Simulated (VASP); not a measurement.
**LiCNO: single point with LDA**

Crystal: LiCNO.

```
CELL_PARAMETERS angstrom
1.64399 0.94916 4.76205
-1.64399 0.94916 4.76205
0.00000 -1.89831 4.76205
ATOMIC_POSITIONS crystal
Li 0.00526 0.00526 0.00526
C 0.49746 0.49746 0.49746
N 0.41396 0.41396 0.41396
O 0.58332 0.58332 0.58332
```

```
Program                : VASP 6.6.1
Task                   : single point
Functional             : LDA
Potentials or basis    : VASP PAW LDA potentials, release 64 (Li_sv, C, N, O)
Cutoff                 : 750 eV
k mesh                 : 6 × 6 × 6
Occupations            : gaussian, width 0.01 eV
Spin                   : no spin polarisation
Dipole correction      : no
Further INCAR settings : ALGO = Normal; EDIFF = 1e-06; NBANDS = 17
```

The pressure is -5.5 GPa, the largest force is 0.479 eV/Å and the band gap on the k mesh is 4.46 eV (least direct gap 4.62 eV).

Forces on the atoms (eV/Å):
```
Li   0.000  0.000  0.062
C    0.000  0.000  0.019
N    0.000  0.000  0.398
O    0.000  0.000 -0.479
```

Stress tensor (GPa, compression positive):
```
-4.25  0.00  0.00
 0.00 -4.25  0.00
 0.00  0.00 -7.94
```

Levels at points of the mesh, in eV from the valence-band top:
| k point | band 6 | band 7 | band 8 | band 9 | band 10 | band 11 | band 12 | band 13 |
| --- | --- | --- | --- | --- | --- | --- | --- | --- |
| (0.00, 0.00, 0.00) | -3.86 | -3.24 | -0.16 | -0.16 | 4.46 | 7.79 | 7.79 | 9.08 |
| (0.50, 0.00, 0.00) | -4.18 | -3.24 | -1.68 | -0.74 | 5.54 | 7.60 | 7.69 | 11.16 |
| (0.50, 0.50, 0.00) | -4.35 | -3.53 | -1.83 | -0.22 | 5.85 | 6.67 | 8.51 | 10.90 |
| (0.50, 0.50, 0.50) | -3.92 | -3.92 | 0.00 | 0.00 | 4.74 | 7.61 | 7.61 | 9.82 |

Run time: 95 s on 1 thread of Intel Xeon 8481C, with other jobs on the host, peak memory 0.26 GiB.

Caveat: the cell stands under tension. A k mesh can miss the band edges.
